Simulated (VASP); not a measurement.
# B (Im-3m) in VASP: settings compared, part 2 of 2

VASP 6.6.1. Earlier steps stand in the parts before.

**3. Single point, PBEsol**

This run uses another cell than the first one, of 6.14 Å³/atom.

The input, INCAR:

```
ALGO = Normal ; EDIFF = 1E-6
ENCUT = 500 ; GGA = PS
GGA_COMPAT = F ; ISIF = 2
ISMEAR = -1 ; LASPH = T
LCHARG = F ; LREAL = F
LWAVE = F ; NBANDS = 8
NELM = 120 ; PREC = Accurate
SIGMA = 0.08
```

The input, KPOINTS:

```
k-points
0
Gamma
  18 18 18
```

The input, POSCAR:

```
B
1.0
   -1.1538004908      1.1538004908      1.1538004908
    1.1538004908     -1.1538004908      1.1538004908
    1.1538004908      1.1538004908     -1.1538004908
B
1
Direct
    0.0000000000      0.0000000000      0.0000000000
```

Potentials or basis: VASP PAW PBE potentials, release 64 (B).

Started as:

```bash
> cat potpaw_PBE.64/B/POTCAR > POTCAR
> mpirun -np 1 vasp_std > vasp.out
```

OUTCAR:

```text
EDIFF = 1E-6
   ENCUT = 500
   GGA = PS
   ISIF = 2
   ISMEAR = -1
   LASPH = T
   LREAL = F
   NELM = 120
   PREC = Accurate

 ion  position               nearest neighbor table
   1  0.000  0.000  0.000-

  LATTYP: Found a body centered cubic cell.
 ALAT       =     2.3076009816

  Lattice vectors:

 A1 = (  -1.1538004908,   1.1538004908,   1.1538004908)
 A2 = (   1.1538004908,  -1.1538004908,   1.1538004908)
 A3 = (   1.1538004908,   1.1538004908,  -1.1538004908)

Analysis of symmetry for initial positions (statically):
=====================================================================
 Subroutine PRICEL returns:
 Original cell was already a primitive cell.

 Routine SETGRP: Setting up the symmetry group for a
 body centered cubic supercell.

 Subroutine GETGRP returns: Found 48 space group operations
 (whereof 48 operations were pure point group operations)
 out of a pool of 48 trial point group operations.

The static configuration has the point symmetry O_h .

Analysis of symmetry for dynamics (positions and initial velocities):
=====================================================================
 Subroutine PRICEL returns:
 Original cell was already a primitive cell.

 Routine SETGRP: Setting up the symmetry group for a
 body centered cubic supercell.

 Subroutine GETGRP returns: Found 48 space group operations
 (whereof 48 operations were pure point group operations)
 out of a pool of 48 trial point group operations.

The dynamic configuration has the point symmetry O_h .

 Subroutine INISYM returns: Found 48 space group operations
 (whereof 48 operations are pure point group operations),
 and found     1 'primitive' translations

----------------------------------------------------------------------------------------

                                     Primitive cell

  volume of cell :       6.1440
[... 106 lines left out ...]
     AMIX     =   0.40;   BMIX     =  1.00
     AMIX_MAG =   1.60;   BMIX_MAG =  1.00
  volume/ion in A,a.u.               =       6.14        41.46
  Fermi-wavevector in a.u.,A,eV,Ry     =   1.289133  2.436109 22.611046  1.661865
  Thomas-Fermi vector in A             =   2.421045
   LORBIT       =      0    0 simple, 1 ext, 2 COOP (PROOUT), +10 PAW based schemes
   GGA     = PS    functional components
   LHFCALC =     F    Hartree Fock is set to
   AEXX    =    0.0000 exact exchange contribution
   IVDW    =     0    specifies the selected vdW correction
   LEPSILON=     F    determine dielectric tensor
   LRPA    =     F    only Hartree local field effects (RPA)
 non-spin polarized calculation
  energy-cutoff  :      500.00
  volume of cell :        6.14
 maximum number of plane-waves:       164
   NGX =  7   NGY =  7   NGZ =  7

 number of electron       3.0000000 magnetization

 Free energy of the ion-electron system (eV)
  ---------------------------------------------------
  ext. energy  EPLUGINS =         0.00000000
  ---------------------------------------------------
  free energy    TOTEN  =        -5.39602438 eV

  energy without entropy =       -5.39126548  energy(sigma->0) =       -5.39364493

 E-fermi :   9.9959     XC(G=0): -12.8700

 val. band max:        9.9761053755   @ k =  -0.4444   0.5000   0.3889
 cond. band min:      10.0490056819   @ k =   0.2778   0.1111   0.1111
 fundamental gap:      0.0729003064
 Fermi energy:         9.9959287343

 k-point     1 :       0.0000    0.0000    0.0000
  band No.  band energies     occupation
      1      -8.6541      2.00000
      2      25.5371      0.00000
      3      25.5371      0.00000
      4      25.5371      0.00000
      5      43.7894      0.00000
      6      43.7894      0.00000
      7      43.7894      0.00000
      8      47.5713      0.00000
[... 243 lines left out ...]
 k-point    24 :       0.3889    0.1111    0.0000
  band No.  band energies     occupation
      1       0.2548      2.00000
      2       6.9495      2.00000
      3      17.1456      0.00000
      4      21.1642      0.00000
      5      34.8177      0.00000
      6      36.7675      0.00000
      7      48.2363      0.00000
      8      50.3375      0.00000

 [... further k-points ...]

------------------------ aborting loop because EDIFF is reached ----------------------------------------

  FORCE on cell =-STRESS in cart. coord.  units (eV):
  Direction    XX          YY          ZZ          XY          YZ          ZX
  --------------------------------------------------------------------------------------
  -------------------------------------------------------------------------------------
  Total       -0.1050067     -0.1050067     -0.1050067     -0.0000000      0.0000000     -0.0000000
  in kB      -27.3826601    -27.3826601    -27.3826601     -0.0000000      0.0000000     -0.0000000
  external PRESSURE =     -27.3826601 kB  Pullay stress =       0.0000000 kB

 VOLUME and BASIS-vectors are now :
 -----------------------------------------------------------------------------
  energy-cutoff  :      500.00
  volume of cell :        6.14
      direct lattice vectors                 reciprocal lattice vectors
    -1.153800491  1.153800491  1.153800491     0.000000000  0.433350483  0.433350483
     1.153800491 -1.153800491  1.153800491     0.433350483  0.000000000  0.433350483
     1.153800491  1.153800491 -1.153800491     0.433350483  0.433350483  0.000000000

 POSITION                                       TOTAL-FORCE (eV/Angst)
 -----------------------------------------------------------------------------------
      0.00000      0.00000      0.00000         0.000000      0.000000      0.000000
 -----------------------------------------------------------------------------------
    total drift:                               -0.000000     -0.000000     -0.000000

  FREE ENERGIE OF THE ION-ELECTRON SYSTEM (eV)
  ---------------------------------------------------
  free  energy   TOTEN  =        -5.3960243807 eV

  energy  without entropy=       -5.3912654848  energy(sigma->0) =       -5.39364493
```

Wall time 3.9 s (1 thread of Intel Xeon 8481C, shared host); peak memory 0.11 GiB.

Results:

| Quantity | Value |
| --- | --- |
| Free energy | -5.3960 eV |
| Pressure | -2.7 GPa |
| Band gap on the k mesh | zero (an odd number of electrons rules out a gap without spin polarisation) |

Caveat: the PAW data sets were made with another functional, which shifts forces and pressure a little; an odd number of electrons without spin polarisation forces a metal; a magnetic or distorted state may lie lower.

The gap in the log of VASP goes by the Fermi energy; the results here count the filled bands.